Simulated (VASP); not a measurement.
Write the native input for VASP 6.6.1 that does the following.

```
Task                   : relaxation of cell and atoms
Functional             : PBE
Potentials or basis    : VASP PAW PBE potentials, release 64 (Fe, Sn_d, Ru_pv, S)
Cutoff                 : 600 eV
k mesh                 : 4 × 4 × 4
Occupations            : fermi-dirac, width 0.1 eV
Spin                   : no spin polarisation
Dipole correction      : no
Further INCAR settings : ALGO = Normal; EDIFF = 1e-07; IBRION = 2; EDIFFG = -0.01; NSW = 60; ISIF = 3
```

The structure of FeSnRu2S4 lies in POSCAR:

```
FeSnRu2S4
1.0
    0.0000000000      5.4280130000      0.0000000000
    5.4280130000      0.0000000000      0.0000000000
    2.7140070000      2.7140070000     -5.3310850000
Fe Sn Ru S
1 1 2 4
Direct
    0.0000000000      0.0000000000      0.0000000000
    0.5000000000      0.5000000000      0.0000000000
    0.2500000000      0.7500000000      0.5000000000
    0.7500000000      0.2500000000      0.5000000000
    0.3770000000      0.3770000000      0.7360000000
    0.6230000000      0.1130000000      0.2640000000
    0.8870000000      0.8870000000      0.7360000000
    0.1130000000      0.6230000000      0.2640000000
```

One way to write it, as run:

INCAR

```
ALGO = Normal
EDIFF = 1E-7
EDIFFG = -0.01
ENCUT = 600
GGA = PE
GGA_COMPAT = F
IBRION = 2
ISIF = 3
ISMEAR = -1
LASPH = T
LCHARG = F
LREAL = F
LWAVE = F
NELM = 120
NELMIN = 4
NSW = 60
PREC = Accurate
SIGMA = 0.1
```

KPOINTS

```
k-points
0
Gamma
  4 4 4
```

Potentials or basis: VASP PAW PBE potentials, release 64 (Fe, Sn_d, Ru_pv, S).

The run is started by

```bash
$ cat potpaw_PBE.64/Fe/POTCAR potpaw_PBE.64/Sn_d/POTCAR potpaw_PBE.64/Ru_pv/POTCAR potpaw_PBE.64/S/POTCAR > POTCAR
$ mpirun -np 1 vasp_std > vasp.out
```

Results of the run:

```yaml
Relaxed_volume: 19.16 Å³/atom
Relaxed_cell: a = 5.692 Å, b = 5.692 Å, c = 6.212 Å, α = 62.73°, β = 62.73°, γ = 90.00°
Space_group_after_relaxing_to_0.1_Å: I-42m (No. 121)
Energy_gained_by_relaxing: 184.3 meV/atom
Ionic_steps: 26
Pressure_after_relaxing: 0.0 GPa
Largest_force_after_relaxing: 0.006 eV/Å
Band_gap_on_the_k_mesh: zero (bands 37 and 38 overlap by 0.87 eV)
```

Caveat: spin-orbit coupling is left out, which moves the levels of the heavy elements; the run has no spin polarisation.

Wall time 80 min on 1 thread of Intel(R) Xeon(R) Platinum 8259CL CPU @ 2.50GHz (Skylake/Cascade Lake), on a shared host, peak memory 0.45 GiB.
